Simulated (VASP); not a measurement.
# Pd (Fm-3m) in VASP: a series of runs

Pd is run at these levels: PBEsol; tasks: single point.

All numbers are computed with VASP 6.6.1; they aren't measurements. Logs are shortened: lines on timing, memory, paths and dates and some standing lists are left out, and cuts for length are marked.

## (1) The cell of the first run

It takes space group Fm-3m (No. 225, cubic). The conventional cell has a = 3.947 Å, b = 3.947 Å, c = 3.947 Å, α = 90.00°, β = 90.00°, γ = 90.00°. Within 3.7 Å of Pd (site symmetry m-3m) lie 12 Pd at 2.79 Å.

## (2) Single point, PBEsol

Contents of INCAR:

```
SYSTEM = Pd
PREC = Accurate
ENCUT = 500
EDIFF = 1E-6
ISMEAR = -1
SIGMA = 0.0816
LREAL = .False.
LASPH = .True.
NELM = 120
ALGO = Normal
ISIF = 2
LWAVE = .False.
LCHARG = .True.
GGA = PS
LELF = .True.
LVHAR = .True.
NBANDS = 50
GGA_COMPAT = .False.
```

Contents of KPOINTS:

```
regular mesh
0
Gamma
  6 6 6
  0 0 0
```

Contents of POSCAR:

```
Pd
1.0
    0.0000000000      3.9469666398      3.9469666398
    3.9469666398      0.0000000000      3.9469666398
    3.9469666398      3.9469666398      0.0000000000
Pd
8
Direct
    0.0000000000      0.0000000000      0.0000000000
    0.0000000000      0.0000000000      0.5000000000
    0.0000000000      0.5000000000      0.0000000000
    0.0000000000      0.5000000000      0.5000000000
    0.5000000000      0.0000000000      0.0000000000
    0.5000000000      0.0000000000      0.5000000000
    0.5000000000      0.5000000000      0.0000000000
    0.5000000000      0.5000000000      0.5000000000
```

Potentials or basis: VASP PAW PBE potentials, release 64 (Pd).

Launch:

```bash
$ cat potpaw_PBE.64/Pd/POTCAR > POTCAR
$ mpirun -np 1 vasp_std > vasp.out
```

OUTCAR:

```text
SYSTEM = Pd
   PREC = Accurate
   ENCUT = 500
   EDIFF = 1E-6
   ISMEAR = -1
   LREAL = .False.
   LASPH = .True.
   NELM = 120
   ISIF = 2
   GGA = PS

 ion  position               nearest neighbor table
   1  0.000  0.000  0.000-   2 2.79   3 2.79   5 2.79   2 2.79   4 2.79   6 2.79   3 2.79   4 2.79
                             7 2.79   5 2.79   6 2.79   7 2.79
   2  0.000  0.000  0.500-   1 2.79   4 2.79   6 2.79   1 2.79   3 2.79   5 2.79   3 2.79   4 2.79
                             8 2.79   5 2.79   6 2.79   8 2.79
   3  0.000  0.500  0.000-   1 2.79   4 2.79   7 2.79   2 2.79   4 2.79   8 2.79   1 2.79   2 2.79
                             5 2.79   5 2.79   7 2.79   8 2.79
   4  0.000  0.500  0.500-   2 2.79   3 2.79   8 2.79   1 2.79   3 2.79   7 2.79   1 2.79   2 2.79
                             6 2.79   6 2.79   7 2.79   8 2.79
   5  0.500  0.000  0.000-   1 2.79   6 2.79   7 2.79   2 2.79   6 2.79   8 2.79   3 2.79   7 2.79
                             8 2.79   1 2.79   2 2.79   3 2.79
   6  0.500  0.000  0.500-   2 2.79   5 2.79   8 2.79   1 2.79   5 2.79   7 2.79   4 2.79   7 2.79
                             8 2.79   1 2.79   2 2.79   4 2.79
   7  0.500  0.500  0.000-   3 2.79   5 2.79   8 2.79   4 2.79   6 2.79   8 2.79   1 2.79   5 2.79
                             6 2.79   1 2.79   3 2.79   4 2.79
   8  0.500  0.500  0.500-   4 2.79   6 2.79   7 2.79   3 2.79   5 2.79   7 2.79   2 2.79   5 2.79
                             6 2.79   2 2.79   3 2.79   4 2.79
[... 6 lines left out ...]
 A1 = (   0.0000000000,   3.9469666398,   3.9469666398)
 A2 = (   3.9469666398,   0.0000000000,   3.9469666398)
 A3 = (   3.9469666398,   3.9469666398,   0.0000000000)

Analysis of symmetry for initial positions (statically):
=====================================================================
 Subroutine PRICEL returns following result:

  LATTYP: Found a face centered cubic cell.
 ALAT       =     3.9469666398

  Lattice vectors:

 A1 = (   0.0000000000,   1.9734833199,   1.9734833199)
 A2 = (   1.9734833199,   0.0000000000,   1.9734833199)
 A3 = (   1.9734833199,   1.9734833199,   0.0000000000)

   8 primitive cells build up your supercell.

 Routine SETGRP: Setting up the symmetry group for a
 face centered cubic supercell.

 Subroutine GETGRP returns: Found 48 space group operations
 (whereof 48 operations were pure point group operations)
 out of a pool of 48 trial point group operations.

The static configuration has the point symmetry O_h .

Analysis of symmetry for dynamics (positions and initial velocities):
=====================================================================
[... 116 lines left out ...]
   ISYM   =      2    0-nonsym 1-usesym 2-fastsym
   POTIM  = 0.5000    time-step for ionic-motion
   TEBEG  =    0.0;   TEEND  =   0.0 temperature during run
   PSTRESS=    0.0 pullay stress
   NELECT =      80.0000    total number of electrons
   NUPDOWN=      -1.0000    fix difference up-down
   EMIN   =  10.00;   EMAX   =-10.00  energy-range for DOS
   EFERMI =   0.00;   METHOD = LEGACY
   ISMEAR =    -1;   SIGMA  =   0.08  broadening in eV -4-tet -1-fermi 0-gaus
   EFERMI_NEDOS =   21; number of points for ismear=-14 and -15
   IALGO  =     38    algorithm
   IMIX   =      4    mixing-type and parameters
     AMIX     =   0.40;   BMIX     =  1.00
     AMIX_MAG =   1.60;   BMIX_MAG =  1.00
  volume/ion in A,a.u.               =      15.37       103.74
  Fermi-wavevector in a.u.,A,eV,Ry     =   1.418507  2.680589 27.377114  2.012161
  Thomas-Fermi vector in A             =   2.539625
   LORBIT       =      0    0 simple, 1 ext, 2 COOP (PROOUT), +10 PAW based schemes
   GGA     = PS    functional components
   LHFCALC =     F    Hartree Fock is set to
   AEXX    =    0.0000 exact exchange contribution
   IVDW    =     0    specifies the selected vdW correction
   LEPSILON=     F    determine dielectric tensor
   LRPA    =     F    only Hartree local field effects (RPA)
 non-spin polarized calculation
  energy-cutoff  :      500.00
  volume of cell :      122.98
 maximum number of plane-waves:      3143
 NGX is ok and might be reduce to    42

 number of electron      79.9999969 magnetization

 Free energy of the ion-electron system (eV)
  ---------------------------------------------------
  ext. energy  EPLUGINS =         0.00000000
  ---------------------------------------------------
  free energy    TOTEN  =       -47.70229789 eV

  energy without entropy =      -47.32304436  energy(sigma->0) =      -47.51267112

 E-fermi :   8.9281     XC(G=0): -13.1268

 val. band max:        8.9154730290   @ k =   0.1667   0.0000   0.0000
 cond. band min:       8.9449462473   @ k =   0.3333   0.0000   0.0000
 fundamental gap:      0.0294732183
 Fermi energy:         8.9280722919

 k-point     1 :       0.0000    0.0000    0.0000
  band No.  band energies     occupation
      1       2.0154      2.00000
      2       3.8527      2.00000
      3       3.8527      2.00000
      4       3.8527      2.00000
      5       3.9068      2.00000
      6       3.9068      2.00000
[... 837 lines left out ...]
     49      18.1033      0.00000
     50      18.1033      0.00000

------------------------ aborting loop because EDIFF is reached ----------------------------------------

  FORCE on cell =-STRESS in cart. coord.  units (eV):
  Direction    XX          YY          ZZ          XY          YZ          ZX
  --------------------------------------------------------------------------------------
  -------------------------------------------------------------------------------------
  Total       -7.5389624     -7.5389624     -7.5389624     -0.0000000     -0.0000000     -0.0000000
  in kB      -98.2204218    -98.2204218    -98.2204218     -0.0000000     -0.0000000     -0.0000000
  external PRESSURE =     -98.2204218 kB  Pullay stress =       0.0000000 kB

 VOLUME and BASIS-vectors are now :
 -----------------------------------------------------------------------------
  energy-cutoff  :      500.00
  volume of cell :      122.98
      direct lattice vectors                 reciprocal lattice vectors
     0.000000000  3.946966640  3.946966640    -0.126679561  0.126679561  0.126679561
     3.946966640  0.000000000  3.946966640     0.126679561 -0.126679561  0.126679561
     3.946966640  3.946966640  0.000000000     0.126679561  0.126679561 -0.126679561

 POSITION                                       TOTAL-FORCE (eV/Angst)
 -----------------------------------------------------------------------------------
      0.00000      0.00000      0.00000        -0.000000     -0.000000     -0.000000
      1.97348      1.97348      0.00000         0.000000     -0.000000      0.000000
      1.97348      0.00000      1.97348         0.000000      0.000000      0.000000
      3.94697      1.97348      1.97348         0.000000     -0.000000      0.000000
      0.00000      1.97348      1.97348         0.000000     -0.000000     -0.000000
      1.97348      3.94697      1.97348        -0.000000      0.000000     -0.000000
      1.97348      1.97348      3.94697         0.000000      0.000000      0.000000
      3.94697      3.94697      3.94697        -0.000000      0.000000     -0.000000
 -----------------------------------------------------------------------------------
    total drift:                               -0.000000     -0.000000      0.000000

  FREE ENERGIE OF THE ION-ELECTRON SYSTEM (eV)
  ---------------------------------------------------
  free  energy   TOTEN  =       -47.7022978881 eV

  energy  without entropy=      -47.3230443575  energy(sigma->0) =      -47.51267112
```

OSZICAR:

```text
N       E                     dE             d eps       ncg     rms          rms(c)
DAV:   1     0.539258618190E+03    0.53926E+03   -0.39362E+04  1600   0.152E+03
DAV:   2    -0.329549373572E+02   -0.57221E+03   -0.54122E+03  1734   0.355E+02
DAV:   3    -0.505351130754E+02   -0.17580E+02   -0.16571E+02  1728   0.646E+01
DAV:   4    -0.507375636046E+02   -0.20245E+00   -0.20201E+00  1678   0.675E+00
DAV:   5    -0.507406800757E+02   -0.31165E-02   -0.31162E-02  1700   0.881E-01    0.211E+01
DAV:   6    -0.478107785927E+02    0.29299E+01   -0.99567E+00  1620   0.180E+01    0.915E+00
DAV:   7    -0.477311028929E+02    0.79676E-01   -0.97217E-02  1652   0.135E+00    0.482E+00
DAV:   8    -0.477023822664E+02    0.28721E-01   -0.97122E-03  1636   0.504E-01    0.283E-01
DAV:   9    -0.477022658939E+02    0.11637E-03   -0.52370E-04  1708   0.120E-01    0.415E-02
DAV:  10    -0.477023005616E+02   -0.34668E-04   -0.47562E-05  1632   0.369E-02    0.147E-02
DAV:  11    -0.477022975410E+02    0.30206E-05   -0.36807E-06  1250   0.109E-02    0.154E-03
DAV:  12    -0.477022978881E+02   -0.34704E-06   -0.96302E-08   816   0.148E-03
   1 F= -.47702298E+02 E0= -.47512671E+02  d E =-.379254E+00
```

Run time: 96 s. Hardware: 1 thread of Intel Xeon 8481C, shared host; peak memory 0.28 GiB.

What came out:

```yaml
Free_energy: -47.7023 eV
Pressure: -9.8 GPa
Band_gap_on_the_k_mesh: zero (bands 40 and 41 overlap by 0.50 eV)
```

Caveat: the cell stands under tension; the PAW data sets were made with another functional, which shifts forces and pressure a little.

## (3) Single point, PBEsol

Contents of INCAR:

```
PREC = Accurate
ENCUT = 500
EDIFF = 1E-6
ISMEAR = -1
SIGMA = 0.0816
LREAL = False
LASPH = True
NELM = 120
ALGO = Normal
ISIF = 2
LWAVE = False
LCHARG = False
GGA = PS
NBANDS = 50
GGA_COMPAT = False
```

Contents of KPOINTS:

```
regular mesh
0
Gamma
  6 6 6
```

POSCAR is that of step 2.

Potentials or basis: VASP PAW PBE potentials, release 64 (Pd).

Launch:

```bash
$ cat potpaw_PBE.64/Pd/POTCAR > POTCAR
$ mpirun -np 1 vasp_std > vasp.out
```

Run time: 1.8 min. Hardware: 1 thread of Intel Xeon 8481C, shared host; peak memory 0.28 GiB.

The run converged. Its results:

```
Free energy            : -47.7023 eV
Pressure               : -9.8 GPa
Band gap on the k mesh : zero (bands 40 and 41 overlap by 0.50 eV)
```

Levels at points of the mesh, in eV from the Fermi level:
```
           k point  band 38  band 39  band 40  band 41  band 42  band 43
(0.00, 0.00, 0.00)     0.27     0.27     0.27     0.27     1.02     1.02
(0.50, 0.00, 0.00)     0.06     0.06     0.06     0.06     0.06     3.55
(0.50, 0.50, 0.00)    -1.20    -0.62    -0.62     0.27     0.27     2.20
```

Caveat: the cell stands under tension; the PAW data sets were made with another functional, which shifts forces and pressure a little.

The gap in the log of VASP goes by the Fermi energy; the results here count the filled bands.